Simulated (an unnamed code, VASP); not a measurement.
## Two plane-wave programs on SrCl2

```
Sr Cl
1.0
     4.40725    0.00000    0.00000
    -2.20362    3.81679    0.00000
     0.00000    0.00000    5.59607
Sr Cl
1 2
Cartesian
  0.0000 0.0000 0.0000
  0.0000 2.5445 1.3917
  2.2036 1.2723 4.2044
```

Alike in both runs: task single point; functional PBE; dispersion D3(BJ); k mesh 6 × 6 × 4; no spin polarisation.

|  | VASP | unnamed code |
| --- | --- | --- |
| version | VASP 6.6.1 | unnamed code |
| potentials or method | VASP PAW PBE potentials, release 64 (Sr_sv, Cl) | plane waves |
| plane-wave cutoff (eV) | 500 | 420 |
| occupations | gaussian, width 0.01 eV | fixed |
| valence electrons in the cell | 24 | 24 |

The unnamed code gave:

| Item | Value |
| --- | --- |
| gap on the k mesh at the Fermi level (eV) | 5.16 |
| pressure (GPa) | 0.1 |
| traceless stress, the component that is largest in VASP (GPa) | -0.04 |
| rms of the force components (eV/Å) | 0.008 |

What did VASP give for the same quantities?

gap on the k mesh at the Fermi level (eV): 5.16; pressure (GPa): 0.1; traceless stress, the component that is largest in VASP (GPa): -0.07; rms of the force components (eV/Å): 0.018.

Atom by atom the forces differ by 0.010 eV/Å (rms over components).

Cost of the runs:

- unnamed code: 1.4 s of wall time on 4 threads of an Arm Neoverse N1, started by `dft run input.yaml --threads 4 --pin off --max-ram 3686MiB --backend cpu --events-out ev --progress --plain --runs-dir out`.

Each time is that of a single run on a shared host, so it is rough. A time includes anything else that the run computed. The unnamed code was a development build. These times show the scale of the cost.
